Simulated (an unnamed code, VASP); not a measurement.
BiTe3: VASP beside the unnamed code

File INCAR:

```
ALGO = Normal
EDIFF = 1E-6
ENCUT = 500
GGA = RE
GGA_COMPAT = F
ISIF = 2
ISMEAR = -1
LASPH = T
LCHARG = T
LELF = T
LREAL = F
LVHAR = T
LWAVE = F
NBANDS = 24
NELM = 120
PREC = Accurate
SIGMA = 0.05
```

Contents of KPOINTS:

```
k-points
0
Gamma
  4 4 4
```

The input POSCAR:

```
BiTe3
1.0
    2.1583991894      1.2461523530      8.2915284248
   -2.1583991894      1.2461523530      8.2915284248
    0.0000000000     -2.4923047060      8.2915284248
Bi Te
1 3
Direct
    0.6074350000      0.6074350000      0.6074350000
    0.1948200000      0.1948200000      0.1948200000
    0.0227230000      0.0227230000      0.0227230000
    0.7765230000      0.7765230000      0.7765230000
```

input.yaml

```yaml
crystal:
  lattice:
    - [2.1583991894, 1.246152353, 8.2915284248]
    - [-2.1583991894, 1.246152353, 8.2915284248]
    - [0.0, -2.492304706, 8.2915284248]
  atoms:
    - { symbol: Bi, position: [0.607435, 0.607435, 0.607435] }
    - { symbol: Te, position: [0.19482, 0.19482, 0.19482] }
    - { symbol: Te, position: [0.022723, 0.022723, 0.022723] }
    - { symbol: Te, position: [0.776523, 0.776523, 0.776523] }
hamiltonian:
  xc: revpbe
  pseudopotentials: { kind: paw }
kpoints:
  mp_grid: { grid: [4, 4, 4] }
  band_path:
    path:
      - [[0.0, 0.0, 0.0], [0.5, 0.0, 0.0], [0.5, 0.181725171, -0.181725171]]
      - [[0.818274829, 0.5, 0.181725171], [0.5, 0.5, 0.5], [0.0, 0.0, 0.0], [0.3408625855, 0.0, -0.3408625855]]
      - [[0.6591374145, 0.3408625855, 0.0], [0.5, 0.5, 0.0], [0.6591374145, 0.6591374145, 0.181725171], [0.5, 0.5, 0.5]]
      - [[0.5, 0.0, 0.0], [0.818274829, 0.3408625855, 0.3408625855]]
    npoints: 14
scf:
  occupations: { method: fermi_dirac, width: 0.05 }
  n_extra_bands: 10
output:
  forces: true
  stress: true
  eigenvalues: true
  fatbands: true
```

Alike in both runs: functional revPBE; k mesh 4 × 4 × 4; occupations fermi-dirac, width 0.05 eV; no spin polarisation.

|  | VASP | unnamed code |
| --- | --- | --- |
| version | VASP 6.6.1 | unnamed code |
| potentials or method | VASP PAW PBE potentials, release 64 (Bi_d, Te) | unnamed-code PAW |
| plane-wave cutoff (eV) | 500 | 420 |
| valence electrons in the cell | 33 | 63 |
| task | single point | band structure |

```csv
,VASP,unnamed code,unnamed code less VASP
gap on the k mesh at the Fermi level (eV),none,none,-
pressure (GPa),0.8,0.8,+0.06
"traceless stress, the component that is largest in VASP (GPa)",-0.69,-0.69,+0.003
rms of the force components (eV/Å),0.051,0.053,+0.0018
```

VASP's potentials were made for PBE, not for revPBE. Atom by atom the forces differ by 0.002 eV/Å (rms over components). A gap of «none» marks a metal or a gap that the smearing closes. The functional is the same, so the differences come from potentials, cutoffs and numerics. VASP's potentials hold 33 valence electrons a cell and the unnamed code's 63, so a difference there can come from the potentials and not from the codes.

The k mesh is coarse, so the values compare programs but aren't converged. Neither program's run includes spin-orbit coupling.

How long it took:

- unnamed code: 22 s of wall time on 2 threads of an Intel Xeon Platinum 8375C (Ice Lake), started by `dft run input.yaml --threads 2 --pin off --max-ram 5632MiB --backend cpu --events-out ev --progress --plain --runs-dir out`.

Each run was timed once on a shared host, so it is rough. A time includes anything else that the run computed. The unnamed code was a development build.
